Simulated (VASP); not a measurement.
Write the native input for VASP 6.6.1 that does the following.

- Task: single point
- Functional: PBEsol
- Potentials or basis: VASP PAW PBE potentials, release 64 (Co, N, C)
- Cutoff: 520 eV
- k mesh: 6 × 6 × 2, shifted
- Occupations: methfessel-paxton, width 0.0211 eV
- Spin: no spin polarisation
- Dipole correction: no
- Further INCAR settings: ALGO = Normal; EDIFF = 1e-06; NBANDS = 30

The structure of Co2C2N3 lies in POSCAR:

```
Co2C2N3
1.0
    1.6819860000      2.8729910000     -0.0400490000
   -1.6708330000      2.8665520000     -0.0190600000
   -0.0603620000     -0.0981420000      9.4522090000
Co N C
2 3 2
Direct
    0.0076010000      0.9944260000      0.4992710000
    0.9947940000      0.0025350000      0.0032480000
    0.3693580000      0.3200650000      0.8887810000
    0.6406860000      0.6925700000      0.1190140000
    0.3308500000      0.3453970000      0.6252270000
    0.6648650000      0.6741400000      0.2455610000
    0.3277280000      0.3404640000      0.7634050000
```

These files were run (other wordings do the same):

INCAR

```
SYSTEM = Co2C2N3
ALGO     = Normal         ! electronic algorithm
EDIFF    = 1E-6           ! SCF threshold, eV
ENCUT    = 520            ! plane-wave cutoff, eV
GGA      = PS             ! functional
GGA_COMPAT= .FALSE.      
ISIF     = 2              ! what is computed and relaxed
ISMEAR   = 1              ! smearing method
LASPH    = .TRUE.         ! aspherical terms in the spheres
LCHARG   = .FALSE.        ! write CHGCAR
LREAL    = .FALSE.        ! projectors in reciprocal space
LWAVE    = .FALSE.        ! write WAVECAR
NBANDS   = 30             ! bands
NELM     = 120            ! most SCF steps
PREC     = Accurate       ! precision mode
SIGMA    = 0.0211         ! smearing width, eV
```

KPOINTS

```
Automatic mesh
0
Gamma
  6 6 2
  0.5 0.5 0.5
```

Potentials or basis: VASP PAW PBE potentials, release 64 (Co, N, C).

Launch:

```bash
$ cat potpaw_PBE.64/Co/POTCAR potpaw_PBE.64/N/POTCAR potpaw_PBE.64/C/POTCAR > POTCAR
$ mpirun -np 1 vasp_std > vasp.out
```

It gave:

* Pressure: -19.0 GPa
* Largest force: 7.470 eV/Å
* Band gap on the k mesh: zero (an odd number of electrons rules out a gap without spin polarisation)

Caveat: the k points lie up to 0.36 Å⁻¹ apart, too coarse for converged energies and pressures of a metal; the PAW data sets were made with another functional, which shifts forces and pressure a little; an odd number of electrons without spin polarisation forces a metal; a magnetic or distorted state may lie lower; the run has no spin polarisation.

It took 3.1 min on 1 thread of AMD EPYC (Zen 4) (shared host), peak memory 0.24 GiB.
